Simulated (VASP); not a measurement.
Write the native input for VASP 6.6.1 that does the following.

```yaml
Task: single point
Functional: PBE
Potentials_or_basis: VASP PAW PBE potentials, release 64 (Ag)
Cutoff: 500 eV
k_mesh: 8 × 8 × 8
Occupations: gaussian, width 0.05 eV
Spin: no spin polarisation
Dipole_correction: no
Further_INCAR_settings: ALGO = Normal; EDIFF = 1e-06; NBANDS = 12
```

The structure of Ag lies in POSCAR:

```
Ag
1.0
    0.0000000000      2.0771247290      2.0771247290
    2.0771247290      0.0000000000      2.0771247290
    2.0771247290      2.0771247290      0.0000000000
Ag
1
Direct
    0.0000000000      0.0000000000      0.0000000000
```

One way to write it, as run:

INCAR

```
SYSTEM = Ag
  ALGO = Normal
  EDIFF = 1E-6
  ENCUT = 500
  GGA = PE
  GGA_COMPAT = .FALSE.
  ISIF = 2
  ISMEAR = 0
  LASPH = .TRUE.
  LCHARG = .FALSE.
  LREAL = .FALSE.
  LWAVE = .FALSE.
  NBANDS = 12
  NELM = 120
  PREC = Accurate
  SIGMA = 0.05
```

KPOINTS

```
k-points
0
G
  8 8 8
  0 0 0
```

Potentials or basis: VASP PAW PBE potentials, release 64 (Ag).

Launch:

```sh
$ cat potpaw_PBE.64/Ag/POTCAR > POTCAR
$ mpirun -np 1 vasp_std > vasp.out
```

Results of the run:

The pressure is 0.1 GPa and the band gap on the k mesh is zero (an odd number of electrons rules out a gap without spin polarisation).

It took 5.2 s on 1 thread of Intel Xeon 8481C (shared host), peak memory 0.14 GiB.
